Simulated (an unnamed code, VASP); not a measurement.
## Si in VASP and in the unnamed code

Contents of INCAR:

```
SYSTEM = Si
PREC = Accurate
ENCUT = 520
EDIFF = 1E-7
ISMEAR = 0
SIGMA = 0.05
LREAL = .FALSE.
LASPH = .TRUE.
NELM = 60
ALGO = Normal
ISIF = 2
LWAVE = .FALSE.
LCHARG = .FALSE.
GGA = CA
NBANDS = 16
```

Contents of KPOINTS:

```
regular mesh
0
G
  10 10 6
  0 0 0
```

Contents of POSCAR:

```
Si
1.0
    0.0000000000     -2.7007989451     -2.7007989451
    0.0000000000      2.7007989451     -2.7007989451
    5.4015978902      0.0000000000      0.0000000000
Si
4
Direct
    0.5083150923      0.4928044927      0.0000000000
   -0.0083150923      0.0071955073      0.5000000000
    0.0083150923      0.5071955073      0.2500000000
    0.4916849077     -0.0071955073      0.7500000000
```

Input for the unnamed code:

```yaml
crystal:
  lattice:
    - [0.0, -2.7007989451, -2.7007989451]
    - [0.0, 2.7007989451, -2.7007989451]
    - [5.4015978902, 0.0, 0.0]
  atoms:
    - { symbol: Si, position: [0.5083150923, 0.4928044927, 0.0] }
    - { symbol: Si, position: [-0.0083150923, 0.0071955073, 0.5] }
    - { symbol: Si, position: [0.0083150923, 0.5071955073, 0.25] }
    - { symbol: Si, position: [0.4916849077, -0.0071955073, 0.75] }
basis:
  ecutwfc: 420
kpoints:
  mp_grid: { grid: [10, 10, 6] }
hamiltonian:
  xc: lda
  pseudopotentials: { kind: paw, paw: { folder: soft_1 } }
scf:
  occupations: { method: gaussian, width: 0.05 }
output:
  forces: true
  stress: true
  eigenvalues: true
```

Change from the starting cell: mode 4 frozen in at -0.042 Å and mode 9 at +0.000 Å (largest displacements).

Alike in both runs: task single point; functional LDA; k mesh 10 × 10 × 6; occupations gaussian, width 0.05 eV; no spin polarisation.

|  | VASP | unnamed code |
| --- | --- | --- |
| version | VASP 6.6.1 | unnamed code |
| potentials or method | VASP PAW LDA potentials, release 64 (Si), cutoff 520 eV | scalar-relativistic, plane waves, PAW |
| valence electrons in the cell | 16 | 16 |

```tsv
	VASP	unnamed code	unnamed code less VASP
gap on the k mesh at the Fermi level (eV)	0.44	0.45	+0.003
least direct gap on the mesh (eV)	0.59	0.59	+0.004
pressure (GPa)	0.0	-0.1	-0.06
rms of the force components (eV/Å)	0.046	0.046	+0.0001
```

LDA's correlation is that of Perdew and Zunger in VASP and of Perdew and Wang (1992) in the unnamed code. Atom by atom the forces differ by 0.000 eV/Å (rms over components).

Run times:

|  | VASP | unnamed code |
| --- | --- | --- |
| wall time | not given | 30 s |
| run on | 1 core | 1 thread |
| processor | Intel Xeon Platinum 8259CL (Skylake/Cascade Lake) | Arm Neoverse N1 |
| launch command | `mpirun -np 1 vasp_std > vasp.out` | `dft run input.yaml --threads 1 --pin off --max-ram 2048MiB --backend cpu --events-out ev --progress --plain --runs-dir out` |

Each run was timed once on a host shared with other jobs, which can slow it. A run may also have computed things that aren't shown. The unnamed code was a development build.
